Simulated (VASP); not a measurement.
# W3C4 in VASP: single point with PBE+D3(BJ)

Aim: the single point of W3C4 with PBE+D3(BJ).

Everything below comes from runs of VASP 6.6.1. Logs are shortened: lines on timing, memory, paths and dates and some standing lists are left out, and cuts for length are marked.

## (1) The cell of the first run

The cell holds a slab with vacuum, 7 atoms: a = 2.920 Å, b = 2.920 Å, c = 29.798 Å, α = 90.00°, β = 90.00°, γ = 120.00°.

## (2) Single point, PBE+D3(BJ)

Contents of INCAR:

```
SYSTEM = W3C4
ALGO = Normal
DIPOL = 0.5 0.5 0.336
EDIFF = 1E-6
ENCUT = 520
GGA = PE
GGA_COMPAT = .FALSE.
IDIPOL = 3
ISIF = 2
ISMEAR = 1
IVDW = 12
LASPH = .TRUE.
LCHARG = .TRUE.
LDIPOL = .TRUE.
LELF = .TRUE.
LREAL = .FALSE.
LVACPOTAV = .TRUE.
LVHAR = .TRUE.
LWAVE = .FALSE.
NBANDS = 38
NELM = 120
NELMDL = -8
PREC = Accurate
SIGMA = 0.1
```

Contents of KPOINTS:

```
k-points
0
G
  15 15 1
  0 0 0
```

Contents of POSCAR:

```
W3C4
1.0
    1.4602435423      2.5292160068      0.0000000000
   -2.9204870847      0.0000000000      0.0000000000
    0.0000000000      0.0000000000     29.7978018962
C W
4 3
Direct
    0.6666666667      0.3333333333      0.2013571344
    0.6666666667      0.3333333333      0.2891464734
    0.6666666667      0.3333333333      0.3825377298
    0.6666666667      0.3333333333      0.4711762475
    0.0000000000      0.0000000000      0.2381431507
    0.0000000000      0.0000000000      0.3357952566
    0.0000000000      0.0000000000      0.4330006645
```

Potentials or basis: VASP PAW PBE potentials, release 64 (C, W_sv).

Started as:

```bash
$ cat potpaw_PBE.64/C/POTCAR potpaw_PBE.64/W_sv/POTCAR > POTCAR
$ mpirun -np 1 vasp_std > vasp.out
```

OUTCAR:

```text
SYSTEM = W3C4
   EDIFF = 1E-6
   ENCUT = 520
   GGA = PE
   ISIF = 2
   ISMEAR = 1
   IVDW = 12
   LASPH = .TRUE.
   LREAL = .FALSE.
   NELM = 120
   NELMDL = -8
   PREC = Accurate
 IVDW          = 12

 ion  position               nearest neighbor table
   1  0.667  0.333  0.201-   5 2.01   5 2.01   5 2.01
   2  0.667  0.333  0.289-   6 2.19   6 2.19   6 2.19   5 2.27   5 2.27   5 2.27
   3  0.667  0.333  0.383-   6 2.19   6 2.19   6 2.19   7 2.26   7 2.26   7 2.26
   4  0.667  0.333  0.471-   7 2.03   7 2.03   7 2.03
   5  0.000  0.000  0.238-   1 2.01   1 2.01   1 2.01   2 2.27   2 2.27   2 2.27   6 2.91
   6  0.000  0.000  0.336-   2 2.19   2 2.19   2 2.19   3 2.19   3 2.19   3 2.19   7 2.90   5 2.91

   7  0.000  0.000  0.433-   4 2.03   4 2.03   4 2.03   3 2.26   3 2.26   3 2.26   6 2.90

  LATTYP: Found a hexagonal cell.
 ALAT       =     2.9204870847
 C/A-ratio  =    10.2030247120

  Lattice vectors:

 A1 = (   1.4602435423,   2.5292160068,   0.0000000000)
 A2 = (  -2.9204870847,   0.0000000000,   0.0000000000)
 A3 = (   0.0000000000,   0.0000000000,  29.7978018962)

Analysis of symmetry for initial positions (statically):
=====================================================================
 Subroutine PRICEL returns:
 Original cell was already a primitive cell.

 Routine SETGRP: Setting up the symmetry group for a
 hexagonal supercell.

 Subroutine GETGRP returns: Found  6 space group operations
 (whereof  6 operations were pure point group operations)
 out of a pool of 24 trial point group operations.

The static configuration has the point symmetry C_3v.

Analysis of symmetry for dynamics (positions and initial velocities):
=====================================================================
 Subroutine PRICEL returns:
 Original cell was already a primitive cell.

 Routine SETGRP: Setting up the symmetry group for a
 hexagonal supercell.

 Subroutine GETGRP returns: Found  6 space group operations
 (whereof  6 operations were pure point group operations)
 out of a pool of 24 trial point group operations.

The dynamic configuration has the point symmetry C_3v.

 Subroutine INISYM returns: Found  6 space group operations
 (whereof  6 operations are pure point group operations),
 and found     1 'primitive' translations

----------------------------------------------------------------------------------------

                                     Primitive cell

  volume of cell :     220.1027

  direct lattice vectors                    reciprocal lattice vectors
     1.460243542  2.529216007  0.000000000     0.000000000  0.395379437  0.000000000
    -2.920487085  0.000000000  0.000000000    -0.342408636  0.197689718  0.000000000
     0.000000000  0.000000000 29.797801896     0.000000000  0.000000000  0.033559522

  length of vectors
     2.920487085  2.920487085 29.797801896     0.395379437  0.395379437  0.033559522

  position of ions in fractional coordinates (direct lattice)
     0.666666667  0.333333333  0.201357134
     0.666666667  0.333333333  0.289146473
     0.666666667  0.333333333  0.382537730
     0.666666667  0.333333333  0.471176247
     0.000000000  0.000000000  0.238143151
     0.000000000  0.000000000  0.335795257
     0.000000000  0.000000000  0.433000664

  ion indices of the primitive-cell ions
   primitive index   ion index
                 1           1
                 2           2
                 3           3
                 4           4
                 5           5
                 6           6
                 7           7

----------------------------------------------------------------------------------------

 KPOINTS: k-points

Automatic generation of k-mesh.
 Grid dimensions read from file:
 generate k-points for:   15   15    1

 Generating k-lattice:

  Cartesian coordinates                     Fractional coordinates (reciprocal lattice)
     0.000000000  0.026358629  0.000000000     0.066666667  0.000000000  0.000000000
    -0.022827242  0.013179315  0.000000000     0.000000000  0.066666667  0.000000000
     0.000000000  0.000000000  0.033559522     0.000000000  0.000000000  1.000000000

  Length of vectors
     0.026358629  0.026358629  0.033559522

  Shift w.r.t. Gamma in fractional coordinates (k-lattice)
     0.000000000  0.000000000  0.000000000

 Subroutine IBZKPT returns following result:
 ===========================================

 Found     27 irreducible k-points:

 Following reciprocal coordinates:
            Coordinates               Weight
  0.000000  0.000000  0.000000      1.000000
  0.066667  0.000000  0.000000      6.000000
  0.133333  0.000000  0.000000      6.000000
  0.200000  0.000000  0.000000      6.000000
  0.266667  0.000000  0.000000      6.000000
  0.333333  0.000000  0.000000      6.000000
[... 16 lines left out ...]
  0.333333  0.200000  0.000000     12.000000
  0.400000  0.200000  0.000000      6.000000
 [... further k-points ...]
   k-points           NKPTS =     27   k-points in BZ     NKDIM =     27   number of bands    NBANDS=     38
   number of dos      NEDOS =    301   number of ions     NIONS =      7
   total plane-waves  NPLWV = 129024
   dimension x,y,z NGX =    24 NGY =   24 NGZ =  224
   dimension x,y,z NGXF=    48 NGYF=   48 NGZF=  448
   ions per type =               4   3
   NGX,Y,Z   is equivalent  to a cutoff of  13.66, 13.66, 12.50 a.u.
   NGXF,Y,Z  is equivalent  to a cutoff of  27.32, 27.32, 24.99 a.u.
 SYSTEM =  W3C4
   PREC   = accura    normal or accurate (medium, high low for compatibility)
   ISTART =      0    job   : 0-new  1-cont  2-samecut
   ICHARG =      2    charge: 1-file 2-atom 10-const
   ISPIN  =      1    spin polarized calculation?
   LNONCOLLINEAR =      F non collinear calculations
   LSORBIT =      F    spin-orbit coupling
   LASPH  =      T    aspherical Exc in radial PAW
   ENCUT  =  520.0 eV  38.22 Ry    6.18 a.u.   5.43  5.43 55.40*2*pi/ulx,y,z
   NELM   =    120;   NELMIN=  2; NELMDL= -8     # of ELM steps
   EDIFF  = 0.1E-05   stopping-criterion for ELM
   LREAL  =      F    real-space projection
   EDIFFG = 0.1E-04   stopping-criterion for IOM
   NSW    =      0    number of steps for IOM
   IBRION =     -1    ionic relax: 0-MD 1-quasi-New 2-CG
   NFREE  =      0    steps in history (QN), initial steepest desc. (CG)
   ISIF   =      2    stress and relaxation
   ISYM   =      2    0-nonsym 1-usesym 2-fastsym
   POTIM  = 0.5000    time-step for ionic-motion
   TEBEG  =    0.0;   TEEND  =   0.0 temperature during run
   PSTRESS=    0.0 pullay stress
   NELECT =      58.0000    total number of electrons
   NUPDOWN=      -1.0000    fix difference up-down
   EMIN   =  10.00;   EMAX   =-10.00  energy-range for DOS
   EFERMI =   0.00;   METHOD = LEGACY
   ISMEAR =     1;   SIGMA  =   0.10  broadening in eV -4-tet -1-fermi 0-gaus
   EFERMI_NEDOS =   21; number of points for ismear=-14 and -15
   IALGO  =     38    algorithm
   IMIX   =      4    mixing-type and parameters
     AMIX     =   0.40;   BMIX     =  1.00
     AMIX_MAG =   1.60;   BMIX_MAG =  1.00
  volume/ion in A,a.u.               =      31.44       212.19
  Fermi-wavevector in a.u.,A,eV,Ry     =   1.049564  1.983389 14.987974  1.101585
  Thomas-Fermi vector in A             =   2.184532
   LORBIT       =      0    0 simple, 1 ext, 2 COOP (PROOUT), +10 PAW based schemes
   GGA     = PE    functional components
   LHFCALC =     F    Hartree Fock is set to
   AEXX    =    0.0000 exact exchange contribution
   IVDW    =    12    specifies the selected vdW correction
   LEPSILON=     F    determine dielectric tensor
   LRPA    =     F    only Hartree local field effects (RPA)
 non-spin polarized calculation
 Methfessel and Paxton  Order N= 1 SIGMA  =   0.10
  energy-cutoff  :      520.00
  volume of cell :      220.10
 maximum number of plane-waves:      6039
 NGX is ok and might be reduce to    24
   NGX = 11   NGY = 11   NGZ =111

 dipolmoment           0.000000      0.000000      0.000334 electrons x Angstroem

 number of electron      58.0000005 magnetization

 dipolmoment           0.000000      0.000000     -0.000500 electrons x Angstroem

 Free energy of the ion-electron system (eV)
  ---------------------------------------------------
  ext. energy  EPLUGINS =         0.00000000
  ---------------------------------------------------
  free energy    TOTEN  =       -71.21377229 eV

  energy without entropy =      -71.21299915  energy(sigma->0) =      -71.21351458

 E-fermi :  -1.0055     XC(G=0):  -4.8874

 val. band max:       -1.0129541955   @ k =   0.2667   0.2667   0.0000
 cond. band min:      -0.9751830886   @ k =   0.3333   0.2667   0.0000
 fundamental gap:      0.0377711069
 Fermi energy:        -1.0054782235

 k-point     1 :       0.0000    0.0000    0.0000
  band No.  band energies     occupation
      1     -74.8256      2.00000
      2     -74.8122      2.00000
      3     -74.7976      2.00000
      4     -39.3512      2.00000
      5     -39.1136      2.00000
      6     -38.9222      2.00000
[... 30 lines left out ...]
     37       3.9273      0.00000
     38       4.7664      0.00000

 k-point     2 :       0.0667    0.0000    0.0000
  band No.  band energies     occupation
      1     -74.8231      2.00000
      2     -74.8098      2.00000
      3     -74.7953      2.00000
      4     -39.3445      2.00000
      5     -39.1078      2.00000
      6     -38.9176      2.00000
[... 30 lines left out ...]
     37       4.1499      0.00000
     38       4.6121      0.00000

 k-point     3 :       0.1333    0.0000    0.0000
  band No.  band energies     occupation
      1     -74.8162      2.00000
      2     -74.8030      2.00000
      3     -74.7885      2.00000
      4     -39.3257      2.00000
      5     -39.0915      2.00000
      6     -38.9490      2.00000
[... 30 lines left out ...]
     37       4.2437      0.00000
     38       4.6580      0.00000

 k-point     4 :       0.2000    0.0000    0.0000
  band No.  band energies     occupation
      1     -74.8061      2.00000
      2     -74.7930      2.00000
      3     -74.7785      2.00000
      4     -39.2978      2.00000
      5     -39.1016      2.00000
      6     -39.0691      2.00000
[... 30 lines left out ...]
     37       4.2344      0.00000
     38       4.4190      0.00000
[... 703 lines left out ...]
      4     -39.4649      2.00000
      5     -39.4246      2.00000
      6     -39.3038      2.00000
[... 30 lines left out ...]
     37       4.0767      0.00000
     38       4.7670      0.00000

 k-point    23 :       0.3333    0.2000    0.0000
  band No.  band energies     occupation
      1     -74.7668      2.00000
      2     -74.7540      2.00000
      3     -74.7395      2.00000
      4     -39.5114      2.00000
      5     -39.4705      2.00000
      6     -39.3468      2.00000
[... 30 lines left out ...]
     37       4.3775      0.00000
     38       4.7939      0.00000

 k-point    24 :       0.4000    0.2000    0.0000
  band No.  band energies     occupation
      1     -74.7648      2.00000
      2     -74.7520      2.00000
      3     -74.7375      2.00000
      4     -39.5271      2.00000
      5     -39.4861      2.00000
      6     -39.3613      2.00000
[... 30 lines left out ...]
     37       4.7964      0.00000
     38       4.8284      0.00000

 [... further k-points ...]

------------------------ aborting loop because EDIFF is reached ----------------------------------------

 Edisp (eV)   -2.31044

 E8    (eV) :    -1.0633

  FORCE on cell =-STRESS in cart. coord.  units (eV):
  Direction    XX          YY          ZZ          XY          YZ          ZX
  --------------------------------------------------------------------------------------
  -------------------------------------------------------------------------------------
  Total       5.04644     5.04644    -2.24189    -0.00000     0.00000     0.00000
  in kB      36.73415    36.73415   -16.31921    -0.00000     0.00000     0.00000
  external pressure =       19.05 kB  Pullay stress =        0.00 kB

 VOLUME and BASIS-vectors are now :
 -----------------------------------------------------------------------------
  energy-cutoff  :      520.00
  volume of cell :      220.10
      direct lattice vectors                 reciprocal lattice vectors
     1.460243542  2.529216007  0.000000000     0.000000000  0.395379437  0.000000000
    -2.920487085  0.000000000  0.000000000    -0.342408636  0.197689718  0.000000000
     0.000000000  0.000000000 29.797801896     0.000000000  0.000000000  0.033559522

 POSITION                                       TOTAL-FORCE (eV/Angst)
 -----------------------------------------------------------------------------------
      0.00000      1.68614      6.00000        -0.000000     -0.000000      0.080086
      0.00000      1.68614      8.61593         0.000000      0.000000     -0.040202
      0.00000      1.68614     11.39878         0.000000      0.000000     -0.073318
      0.00000      1.68614     14.04002        -0.000000     -0.000000     -0.936795
      0.00000      0.00000      7.09614         0.000000      0.000000      0.181708
      0.00000      0.00000     10.00596        -0.000000     -0.000000     -0.069569
      0.00000      0.00000     12.90247        -0.000000     -0.000000      0.858091
 -----------------------------------------------------------------------------------
    total drift:                               -0.000000     -0.000000     -0.000239

  FREE ENERGIE OF THE ION-ELECTRON SYSTEM (eV)
  ---------------------------------------------------
  free  energy   TOTEN  =       -73.5242109650 eV

  energy  without entropy=      -73.5234378221  energy(sigma->0) =      -73.52395325

 vacuum level on the upper side and lower side of the slab         5.251         5.263
```

It took 7.5 min on 1 thread of Intel Xeon 8481C, shared host; peak memory 0.46 GiB.

Results:

```
Free energy                : -73.5242 eV
Largest force              : 0.937 eV/Å
Band gap on the k mesh     : zero (bands 29 and 30 overlap by 0.76 eV)
Dispersion energy per atom : -0.330 eV
```

Forces in eV/Å, atoms in the order of the input:
```
C    0.000  0.000  0.080
C    0.000  0.000 -0.040
C    0.000  0.000 -0.073
C    0.000  0.000 -0.937
W    0.000  0.000  0.182
W    0.000  0.000 -0.070
W    0.000  0.000  0.858
```

Caveat: spin-orbit coupling is left out, which moves the levels of the heavy elements.

The gap in the log of VASP goes by the Fermi energy; the results here count the filled bands.